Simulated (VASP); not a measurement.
# WS2 (P6_3/mmc) in VASP: relaxation of cell and atoms with PBE

Aim: the relaxation of cell and atoms of WS2 with PBE.

All numbers are computed with VASP 6.6.1; they aren't measurements. Logs are shortened: lines on timing, memory, paths and dates and some standing lists are left out, and cuts for length are marked.

### 1 The cell of the first run

It takes space group P6_3/mmc (No. 194, hexagonal). Conventional cell: a = 3.188 Å, b = 3.188 Å, c = 14.871 Å, α = 90.00°, β = 90.00°, γ = 120.00°. Within 3.2 Å of W (site symmetry -6m2) lie 6 S at 2.42 Å and 6 W at 3.19 Å. Within 3.2 Å of S (site symmetry 3m) lie 3 W at 2.42 Å and 7 S at 3.14 to 3.19 Å.

### 2 Relaxation of cell and atoms, PBE

Input file INCAR:

```
SYSTEM = WS2
PREC = Accurate ; ENCUT = 600
EDIFF = 1E-6 ; ISMEAR = 0
SIGMA = 0.02 ; LREAL = .False.
LASPH = .True. ; NELM = 80
ALGO = Normal ; ISIF = 3
LWAVE = .False. ; LCHARG = .False.
GGA = PE ; IBRION = 2
NSW = 100 ; EDIFFG = -0.005
```

Input file KPOINTS:

```
Automatic mesh
0
Gamma
  12 12 2
  0 0 0
```

Input file POSCAR:

```
WS2
1.0
    3.1877751456      0.0000000029      0.0000000000
   -1.5938875753      2.7606942562      0.0000000000
    0.0000000000      0.0000000000     14.8712383731
W S
2 4
Direct
    0.3333333333      0.6666666667      0.2500000000
    0.6666666667      0.3333333333      0.7500000000
    0.3333333333      0.6666666667      0.6443538095
    0.6666666667      0.3333333333      0.1443538095
    0.3333333333      0.6666666667      0.8556461905
    0.6666666667      0.3333333333      0.3556461905
```

Potentials or basis: VASP PAW PBE potentials, release 64 (W_sv, S).

The run is started by

```bash
> cat potpaw_PBE.64/W_sv/POTCAR potpaw_PBE.64/S/POTCAR > POTCAR
> mpirun -np 1 vasp_std > vasp.out
```

OUTCAR:

```text
SYSTEM = WS2
   PREC = Accurate
   ENCUT = 600
   EDIFF = 1E-6
   ISMEAR = 0
   LREAL = .False.
   LASPH = .True.
   NELM = 80
   ISIF = 3
   GGA = PE
   IBRION = 2
   NSW = 100
   EDIFFG = -0.005

 ion  position               nearest neighbor table
   1  0.333  0.667  0.250-   4 2.42   6 2.42   4 2.42   6 2.42   4 2.42   6 2.42
   2  0.667  0.333  0.750-   3 2.42   5 2.42   3 2.42   5 2.42   3 2.42   5 2.42
   3  0.333  0.667  0.644-   2 2.42   2 2.42   2 2.42
   4  0.667  0.333  0.144-   1 2.42   1 2.42   1 2.42
   5  0.333  0.667  0.856-   2 2.42   2 2.42   2 2.42
   6  0.667  0.333  0.356-   1 2.42   1 2.42   1 2.42

  LATTYP: Found a hexagonal cell.
 ALAT       =     3.1877751456
 C/A-ratio  =     4.6650838575

  Lattice vectors:

 A1 = (   3.1877751456,   0.0000000029,   0.0000000000)
 A2 = (  -1.5938875753,   2.7606942562,   0.0000000000)
 A3 = (   0.0000000000,   0.0000000000,  14.8712383731)

Analysis of symmetry for initial positions (statically):
=====================================================================
 Subroutine PRICEL returns:
 Original cell was already a primitive cell.

 Routine SETGRP: Setting up the symmetry group for a
 hexagonal supercell.

 Subroutine GETGRP returns: Found 24 space group operations
 (whereof 12 operations were pure point group operations)
 out of a pool of 24 trial point group operations.

The static configuration has the point symmetry D_3d.
 The point group associated with its full space group is D_6h.

Analysis of symmetry for dynamics (positions and initial velocities):
=====================================================================
 Subroutine PRICEL returns:
 Original cell was already a primitive cell.

 Routine SETGRP: Setting up the symmetry group for a
 hexagonal supercell.

 Subroutine GETGRP returns: Found 24 space group operations
 (whereof 12 operations were pure point group operations)
 out of a pool of 24 trial point group operations.

The dynamic configuration has the point symmetry D_3d.
 The point group associated with its full space group is D_6h.

 Subroutine INISYM returns: Found 24 space group operations
 (whereof 12 operations are pure point group operations),
 and found     1 'primitive' translations

----------------------------------------------------------------------------------------

                                     Primitive cell

  volume of cell :     130.8739

  direct lattice vectors                    reciprocal lattice vectors
     3.187775146  0.000000003  0.000000000     0.313698412  0.181113863  0.000000000
    -1.593887575  2.760694256  0.000000000    -0.000000000  0.362227725  0.000000000
     0.000000000  0.000000000 14.871238373     0.000000000  0.000000000  0.067243896

  length of vectors
     3.187775146  3.187775146 14.871238373     0.362227725  0.362227725  0.067243896

  position of ions in fractional coordinates (direct lattice)
     0.333333333  0.666666667  0.250000000
     0.666666667  0.333333333  0.750000000
     0.333333333  0.666666667  0.644353809
     0.666666667  0.333333333  0.144353809
     0.333333333  0.666666667  0.855646191
     0.666666667  0.333333333  0.355646191

  ion indices of the primitive-cell ions
   primitive index   ion index
                 1           1
                 2           2
                 3           3
                 4           4
                 5           5
                 6           6

----------------------------------------------------------------------------------------

 KPOINTS: Automatic mesh

Automatic generation of k-mesh.
 Grid dimensions read from file:
 generate k-points for:   12   12    2

 Generating k-lattice:

  Cartesian coordinates                     Fractional coordinates (reciprocal lattice)
     0.026141534  0.015092822  0.000000000     0.083333333  0.000000000  0.000000000
    -0.000000000  0.030185644  0.000000000     0.000000000  0.083333333  0.000000000
     0.000000000  0.000000000  0.033621948     0.000000000  0.000000000  0.500000000

  Length of vectors
     0.030185644  0.030185644  0.033621948

  Shift w.r.t. Gamma in fractional coordinates (k-lattice)
     0.000000000  0.000000000  0.000000000

 Subroutine IBZKPT returns following result:
 ===========================================

 Found     38 irreducible k-points:

 Following reciprocal coordinates:
            Coordinates               Weight
  0.000000  0.000000  0.000000      1.000000
  0.083333  0.000000  0.000000      6.000000
  0.166667 -0.000000  0.000000      6.000000
  0.250000  0.000000  0.000000      6.000000
  0.333333 -0.000000  0.000000      6.000000
  0.416667  0.000000  0.000000      6.000000
[... 16 lines left out ...]
  0.250000  0.000000  0.500000      6.000000
  0.333333 -0.000000  0.500000      6.000000
 [... further k-points ...]
   k-points           NKPTS =     38   k-points in BZ     NKDIM =     38   number of bands    NBANDS=     31
   number of dos      NEDOS =    301   number of ions     NIONS =      6
   total plane-waves  NPLWV =  94080
   dimension x,y,z NGX =    28 NGY =   28 NGZ =  120
   dimension x,y,z NGXF=    56 NGYF=   56 NGZF=  240
   ions per type =               2   4
   NGX,Y,Z   is equivalent  to a cutoff of  14.60, 14.60, 13.41 a.u.
   NGXF,Y,Z  is equivalent  to a cutoff of  29.20, 29.20, 26.83 a.u.
 SYSTEM =  WS2
   PREC   = accura    normal or accurate (medium, high low for compatibility)
   ISTART =      0    job   : 0-new  1-cont  2-samecut
   ICHARG =      2    charge: 1-file 2-atom 10-const
   ISPIN  =      1    spin polarized calculation?
   LNONCOLLINEAR =      F non collinear calculations
   LSORBIT =      F    spin-orbit coupling
   LASPH  =      T    aspherical Exc in radial PAW
   ENCUT  =  600.0 eV  44.10 Ry    6.64 a.u.   6.37  6.37 29.70*2*pi/ulx,y,z
   NELM   =     80;   NELMIN=  2; NELMDL= -5     # of ELM steps
   EDIFF  = 0.1E-05   stopping-criterion for ELM
   LREAL  =      F    real-space projection
   EDIFFG = -.5E-02   stopping-criterion for IOM
   NSW    =    100    number of steps for IOM
   IBRION =      2    ionic relax: 0-MD 1-quasi-New 2-CG
   NFREE  =      1    steps in history (QN), initial steepest desc. (CG)
   ISIF   =      3    stress and relaxation
   ISYM   =      2    0-nonsym 1-usesym 2-fastsym
   POTIM  = 0.5000    time-step for ionic-motion
   TEBEG  =    0.0;   TEEND  =   0.0 temperature during run
   PSTRESS=    0.0 pullay stress
   NELECT =      52.0000    total number of electrons
   NUPDOWN=      -1.0000    fix difference up-down
   EMIN   =  10.00;   EMAX   =-10.00  energy-range for DOS
   EFERMI =   0.00;   METHOD = LEGACY
   ISMEAR =     0;   SIGMA  =   0.02  broadening in eV -4-tet -1-fermi 0-gaus
   EFERMI_NEDOS =   21; number of points for ismear=-14 and -15
   IALGO  =     38    algorithm
   IMIX   =      4    mixing-type and parameters
     AMIX     =   0.40;   BMIX     =  1.00
     AMIX_MAG =   1.60;   BMIX_MAG =  1.00
  volume/ion in A,a.u.               =      21.81       147.20
  Fermi-wavevector in a.u.,A,eV,Ry     =   1.203534  2.274349 19.707947  1.448493
  Thomas-Fermi vector in A             =   2.339284
   LORBIT       =      0    0 simple, 1 ext, 2 COOP (PROOUT), +10 PAW based schemes
   GGA     = PE    functional components
   LHFCALC =     F    Hartree Fock is set to
   AEXX    =    0.0000 exact exchange contribution
   IVDW    =     0    specifies the selected vdW correction
   LEPSILON=     F    determine dielectric tensor
   LRPA    =     F    only Hartree local field effects (RPA)
 conjugate gradient relaxation of ions
 non-spin polarized calculation
 Gauss-broadening in eV      SIGMA  =   0.02
  energy-cutoff  :      600.00
  volume of cell :      130.87
 maximum number of plane-waves:      4397
 NGX is ok and might be reduce to    28
   NGX = 13   NGY = 13   NGZ = 59

 number of electron      51.9999999 magnetization

 Free energy of the ion-electron system (eV)
  ---------------------------------------------------
  ext. energy  EPLUGINS =         0.00000000
  ---------------------------------------------------
  free energy    TOTEN  =       -47.36563122 eV

  energy without entropy =      -47.36563122  energy(sigma->0) =      -47.36563122

 E-fermi :   4.8732     XC(G=0):  -9.4941

 val. band max:        4.6792598910   @ k =   0.0000   0.0000   0.0000
 cond. band min:       6.3212136980   @ k =   0.3333   0.3333   0.0000
 fundamental gap:      1.6419538070
 Fermi energy:         4.8732321630

 k-point     1 :       0.0000    0.0000    0.0000
  band No.  band energies     occupation
      1     -69.5331      2.00000
      2     -69.5331      2.00000
      3     -33.7612      2.00000
      4     -33.7612      2.00000
      5     -33.6172      2.00000
      6     -33.6172      2.00000
[... 23 lines left out ...]
     30       7.4334      0.00000
     31       7.5244      0.00000

 k-point     2 :       0.0833    0.0000    0.0000
  band No.  band energies     occupation
      1     -69.5320      2.00000
      2     -69.5320      2.00000
      3     -33.7572      2.00000
      4     -33.7572      2.00000
      5     -33.6395      2.00000
      6     -33.6395      2.00000
[... 23 lines left out ...]
     30       7.3400      0.00000
     31       7.4231      0.00000

 k-point     3 :       0.1667   -0.0000    0.0000
  band No.  band energies     occupation
      1     -69.5290      2.00000
      2     -69.5290      2.00000
      3     -33.7463      2.00000
      4     -33.7463      2.00000
      5     -33.6998      2.00000
      6     -33.6998      2.00000
[... 23 lines left out ...]
     30       7.2161      0.00000
     31       7.2432      0.00000

 k-point     4 :       0.2500    0.0000    0.0000
  band No.  band energies     occupation
      1     -69.5250      2.00000
      2     -69.5250      2.00000
      3     -33.7813      2.00000
      4     -33.7813      2.00000
      5     -33.7314      2.00000
      6     -33.7314      2.00000
[... 635 lines left out ...]
     30       7.2084      0.00000
     31       7.3377      0.00000

 k-point    23 :       0.2500    0.0000    0.5000
  band No.  band energies     occupation
      1     -69.5250      2.00000
      2     -69.5250      2.00000
      3     -33.7813      2.00000
      4     -33.7813      2.00000
      5     -33.7314      2.00000
      6     -33.7314      2.00000
[... 23 lines left out ...]
     30       7.0417      0.00000
     31       7.6975      0.00000

 k-point    24 :       0.3333   -0.0000    0.5000
  band No.  band energies     occupation
      1     -69.5209      2.00000
      2     -69.5209      2.00000
      3     -33.8616      2.00000
      4     -33.8616      2.00000
      5     -33.7165      2.00000
      6     -33.7165      2.00000
[... 23 lines left out ...]
     30       7.0829      0.00000
     31       8.1595      0.00000

 [... further k-points ...]
[... 5 lines left out ...]
  --------------------------------------------------------------------------------------
  -------------------------------------------------------------------------------------
  Total       -0.0013801     -0.0013801     -0.0116147     -0.0000000      0.0000000      0.0000000
  in kB       -0.0168948     -0.0168948     -0.1421886     -0.0000000      0.0000000      0.0000000
  external PRESSURE =      -0.0586594 kB  Pullay stress =       0.0000000 kB

 VOLUME and BASIS-vectors are now :
 -----------------------------------------------------------------------------
  energy-cutoff  :      600.00
  volume of cell :      130.87
      direct lattice vectors                 reciprocal lattice vectors
     3.187775146  0.000000003  0.000000000     0.313698412  0.181113863  0.000000000
    -1.593887575  2.760694256  0.000000000    -0.000000000  0.362227725  0.000000000
     0.000000000  0.000000000 14.871238373     0.000000000  0.000000000  0.067243896

 POSITION                                       TOTAL-FORCE (eV/Angst)
 -----------------------------------------------------------------------------------
     -0.00000      1.84046      3.71781         0.000000     -0.000000     -0.000000
      1.59389      0.92023     11.15343        -0.000000      0.000000     -0.000000
     -0.00000      1.84046      9.58234         0.000000     -0.000000     -0.001893
      1.59389      0.92023      2.14672         0.000000     -0.000000     -0.001893
     -0.00000      1.84046     12.72452        -0.000000      0.000000      0.001893
      1.59389      0.92023      5.28890        -0.000000     -0.000000      0.001893
 -----------------------------------------------------------------------------------
    total drift:                               -0.000000      0.000000     -0.000000

  FREE ENERGIE OF THE ION-ELECTRON SYSTEM (eV)
  ---------------------------------------------------
  free  energy   TOTEN  =       -47.3656312239 eV

  energy  without entropy=      -47.3656312239  energy(sigma->0) =      -47.36563122

 reached required accuracy - stopping structural energy minimisation
```

It took 2.3 min on 1 thread of AMD EPYC 9R45 (Zen 5), shared host; peak memory 0.35 GiB.

Results:

| Property | Result |
| --- | --- |
| Free energy | -47.3656 eV |
| Pressure after relaxing | 0.0 GPa |
| Band gap on the k mesh | 1.64 eV, indirect (least direct gap 1.80 eV) |

Final structure:
```
W S
1.0
     3.18778    0.00000    0.00000
    -1.59389    2.76069    0.00000
     0.00000    0.00000   14.87124
W S
2 4
Direct
  0.33333 0.66667 0.25000
  0.66667 0.33333 0.75000
  0.33333 0.66667 0.64435
  0.66667 0.33333 0.14435
  0.33333 0.66667 0.85565
  0.66667 0.33333 0.35565
```

Levels at points of the mesh, in eV from the valence-band top:
```
           k point  band 23  band 24  band 25  band 26  band 27  band 28  band 29  band 30
(0.00, 0.00, 0.00)    -1.78    -1.78    -0.41     0.00     2.70     2.70     2.71     2.75
(0.50, 0.00, 0.00)    -1.45    -1.44    -1.10    -1.09     2.66     2.67     3.08     3.14
(0.00, 0.00, 0.50)    -1.79    -1.79    -0.18    -0.18     2.70     2.70     2.70     2.72
(0.50, 0.00, 0.50)    -1.45    -1.45    -1.10    -1.10     2.66     2.66     3.11     3.11
```

Caveat: the relaxation stopped at its first step, so nothing moved; spin-orbit coupling is left out, which moves the levels of the heavy elements; this functional lacks dispersion, which binds the layers, so the pressure and a relaxed spacing across them are unreliable.
